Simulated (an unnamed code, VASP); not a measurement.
Cu14Pd in VASP and in the unnamed code

```
Pd Cu
1.0
    -3.63035    3.63035    3.63035
     3.63035   -3.63035    3.63035
     3.63035    3.63035   -3.63035
Pd Cu
1 14
Direct
  0.24106 0.48412 0.24275
  0.99120 0.23878 0.74073
  0.99351 0.49416 0.50022
  0.99315 0.74843 0.24515
  0.24333 0.99340 0.74976
  0.24574 0.23874 0.49941
  0.24345 0.74842 0.99475
  0.49629 0.99434 0.49781
  0.49765 0.23869 0.24729
  0.49869 0.49418 0.99537
  0.50289 0.74828 0.75497
  0.74821 0.99344 0.24496
  0.73904 0.23860 0.99266
  0.74727 0.49647 0.74894
  0.75336 0.74848 0.50477
```

Alike in both runs: task single point; functional LDA; k mesh 4 × 4 × 4; occupations methfessel-paxton of order 1, width 0.1 eV; no spin polarisation.

```csv
,VASP,unnamed code
version,VASP 6.6.1,unnamed code
potentials or method,"VASP PAW LDA potentials, release 64 (Pd, Cu)",plane-wave PAW DFT
plane-wave cutoff (eV),520,420
valence electrons in the cell,164,284
```

|  | VASP | unnamed code | unnamed code less VASP |
| --- | --- | --- | --- |
| rms of the force components (eV/Å) | 0.055 | 0.058 | +0.0024 |

The unnamed code warns that its potentials were made for another functional, while VASP's fit it. LDA's correlation is that of Perdew and Zunger in VASP and of Perdew and Wang (1992) in the unnamed code. Atom by atom the forces differ by 0.004 eV/Å (rms over components). VASP's potentials hold 164 valence electrons a cell and the unnamed code's 284, so a difference there can come from the potentials and not from the codes.

Cost of the runs:

- unnamed code: 9 s of wall time on 8 threads of an AMD EPYC 9R45 (Zen 5), started by `dft run input.yaml --threads 8 --pin off --max-ram 18841MiB --backend cpu --events-out ev --progress --plain --runs-dir out`.

Each run was timed once on a shared host, so it is rough. A run may also have computed things that aren't shown. The unnamed code was a development build. These times show the scale of the cost.
